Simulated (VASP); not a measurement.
Crystal: AgI.

```
I Ag
1.0
     4.52797    0.00000    0.00000
    -2.26398    3.92133    0.00000
     0.00000    0.00000    7.41837
I Ag
2 2
Direct
  0.33333 0.66667 0.50000
  0.66667 0.33333 0.00000
  0.33333 0.66667 0.13000
  0.66667 0.33333 0.63000
```

Program: VASP 6.6.1. Alike in all runs: task single point; no spin polarisation; cell as given; k mesh 7 × 7 × 4; cutoff (eV) 500; smearing fermi-dirac 0.05 eV.

Order these runs on this cell by their pressure, lowest first.
A. level PBEsol; potentials or basis VASP PAW PBE potentials, release 64 (I, Ag)
B. level LDA; potentials or basis VASP PAW LDA potentials, release 64 (I, Ag)
C. level PBE; potentials or basis VASP PAW PBE potentials, release 64 (I, Ag)

B (-1.1 GPa), A (0.6 GPa), C (3.3 GPa).

Caveats: the PAW data sets were made with another functional, which shifts forces and pressure a little (at least some runs); the cell stands under pressure (at least some runs).

Wall times with 4 atoms in the input: PBEsol single point, 79 s; PBE single point, 90 s; LDA single point, 1.9 min. They ran on one MPI rank of Intel Xeon 8259CL. The times give a sense of scale, and aren't a controlled comparison. The hosts were shared, so the times are rough.
